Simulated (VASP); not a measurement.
Input of a VASP 6.6.1 run:

The input INCAR:

```
ALGO = Normal ; EDIFF = 1E-6
ENCUT = 520 ; ISIF = 2
ISMEAR = 0 ; LASPH = T
LCHARG = F ; LREAL = F
LWAVE = F ; NBANDS = 26
NELM = 100 ; PREC = Accurate
SIGMA = 0.05
```

Contents of KPOINTS:

```
k-points
0
Gamma
  6 6 4
```

Contents of POSCAR:

```
ThS
1.0
    3.6479735106      0.0000000000      0.0000000000
   -1.8239867553      3.1592377325      0.0000000000
    0.0000000000      0.0000000000      7.9005574778
Th S
2 2
Direct
    0.0000000000      0.0000000000      0.0000000000
    0.0000000000      0.0000000000      0.5000000000
    0.3333333333      0.6666666667      0.2500000000
    0.6666666667      0.3333333333      0.7500000000
```

Potentials or basis: VASP PAW LDA potentials, release 64 (Th, S).

Command:

```console
$ cat potpaw_LDA.64/Th/POTCAR potpaw_LDA.64/S/POTCAR > POTCAR
$ mpirun -np 1 vasp_std > vasp.out
```

Task: Predict the pressure.

Result: -1.3 GPa.

Task: Estimate the band gap on the k mesh.

Result: Zero (bands 18 and 19 overlap by 0.70 eV).

Stress tensor (GPa, compression positive):
```
-1.34  0.00  0.00
 0.00 -1.34  0.00
 0.00  0.00 -1.22
```

Caveat: spin-orbit coupling is left out, which moves the levels of the heavy elements.

Run time: the LDA single point behind this (4 atoms in its input) took 39 s (wall time) on one MPI rank of Intel Xeon Platinum 8559C (Emerald Rapids). The host was shared with other jobs.
